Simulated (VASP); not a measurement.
Set up this calculation in VASP 6.6.1, as the native input.

```yaml
Task: relaxation of cell and atoms
Functional: PBE
Potentials_or_basis: VASP PAW PBE potentials, release 64 (Rh_pv)
Cutoff: 600 eV
k_mesh: 18 × 18 × 3
Occupations: gaussian, width 0.1 eV
Spin: no spin polarisation
Dipole_correction: no
Further_INCAR_settings: ALGO = Fast; EDIFF = 1e-06; IBRION = 2; EDIFFG = -0.01; NSW = 65; ISIF = 3
```

The structure of Rh lies in POSCAR:

```
Rh
1.0
    2.7247109481      0.0000000000      0.0000000000
   -1.3623554741      2.3596688991      0.0000000000
    0.0000000000      0.0000000000     15.3464037015
Rh
7
Direct
    0.0000000000      0.0000000000      0.0000000000
    0.3333333333      0.6666666667      0.1428571429
    0.0000000000      0.0000000000      0.2857142857
    0.6666666667      0.3333333333      0.4285714286
    0.0000000000      0.0000000000      0.5714285714
    0.3333333333      0.6666666667      0.7142857143
    0.6666666667      0.3333333333      0.8571428571
```

One way to write it, as run:

INCAR

```
ALGO     = Fast           # electronic algorithm
EDIFF    = 1E-6           # SCF threshold, eV
EDIFFG   = -0.01          # ionic threshold
ENCUT    = 600            # plane-wave cutoff, eV
GGA      = PE             # functional
IBRION   = 2              # ionic algorithm
ISIF     = 3              # what is computed and relaxed
ISMEAR   = 0              # smearing method
KPAR     = 4            
LASPH    = T              # aspherical terms in the spheres
LCHARG   = F              # write CHGCAR
LREAL    = F              # projectors in reciprocal space
LWAVE    = F              # write WAVECAR
NELM     = 100            # most SCF steps
NSW      = 65             # ionic steps
PREC     = Accurate       # precision mode
SIGMA    = 0.1            # smearing width, eV
```

KPOINTS

```
k-points
0
Gamma
  18 18 3
```

Potentials or basis: VASP PAW PBE potentials, release 64 (Rh_pv).

Run with:

```console
$ cat potpaw_PBE.64/Rh_pv/POTCAR > POTCAR
$ mpirun -np 4 vasp_std > vasp.out
```

It gave:

| Item | Value |
| --- | --- |
| Relaxed volume | 14.05 Å³/atom |
| Relaxed cell | a = 2.709 Å, b = 2.709 Å, c = 15.475 Å, α = 90.00°, β = 90.00°, γ = 120.00° |
| Space group after relaxing (to 0.1 Å) | P-3m1 (No. 164) |
| Energy gained by relaxing | 2.0 meV/atom |
| Ionic steps | 8 |
| Pressure after relaxing | 0.0 GPa |
| Largest force after relaxing | 0.008 eV/Å |
| Band gap on the k mesh | zero (an odd number of electrons rules out a gap without spin polarisation) |

Run time: 26 min on 4 MPI ranks on Oxide Virtual Turin-like Processor, on a shared host, peak memory 0.62 GiB a rank.
